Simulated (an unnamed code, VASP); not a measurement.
One calculation of Na4Os, two programs

```
CELL_PARAMETERS angstrom
4.72741 0.00000 0.00000
0.00000 4.72741 0.00000
0.00000 0.00000 4.72741
ATOMIC_POSITIONS crystal
Na 0.25000 0.25000 0.25000
Na 0.75000 0.75000 0.25000
Na 0.25000 0.75000 0.75000
Na 0.75000 0.25000 0.75000
Os 0.00000 0.00000 0.00000
```

Change from the starting cell: species swapped into the SnI4 type (P-43m, No. 215).

Alike in both runs: task relaxation of cell and atoms; functional PBE; k mesh 4 × 4 × 4; occupations gaussian, width 0.1 eV; no spin polarisation.

|  | VASP | unnamed code |
| --- | --- | --- |
| version | VASP 6.6.1 | unnamed code |
| potentials or method | VASP PAW PBE potentials, release 64 (Na_sv, Os_sv_GW), cutoff 1130 eV | scalar-relativistic, plane waves, PAW |
| valence electrons in the cell | 52 | 52 |

VASP gave:

| Quantity | Value |
| --- | --- |
| gap on the k mesh at the Fermi level, each at its own relaxed structure (eV) | none |
| relaxed volume (Å³/atom) | 33.40 |
| relaxed length of the cell vector where the two differ most in proportion (Å) | 5.507 |

Task: Which values does the unnamed code return?

Result: gap on the k mesh at the Fermi level, each at its own relaxed structure (eV): none; relaxed volume (Å³/atom): 34.14; relaxed length of the cell vector where the two differ most in proportion (Å): 5.547.

A gap of «none» marks a metal or a gap that the smearing closes.

Spin-orbit coupling is off throughout. Noted on VASP's run: the volume moved by over 15 %.

Run times:

|  | VASP | unnamed code |
| --- | --- | --- |
| wall time | not given | 25 s |
| run on | 1 core | 1 thread |
| processor | Intel Xeon Platinum 8259CL (Skylake/Cascade Lake) | Arm Neoverse V2 |
| launch command | `mpirun -np 1 vasp_std > vasp.out` | `dft run input.yaml --threads 1 --pin off --max-ram 2048MiB --backend cpu --events-out ev --progress --plain --runs-dir out` |

Each time is that of a single run on a host shared with other jobs, which can slow it. The unnamed code's time covers its whole relaxation, of 9 steps. The unnamed code was a development build.
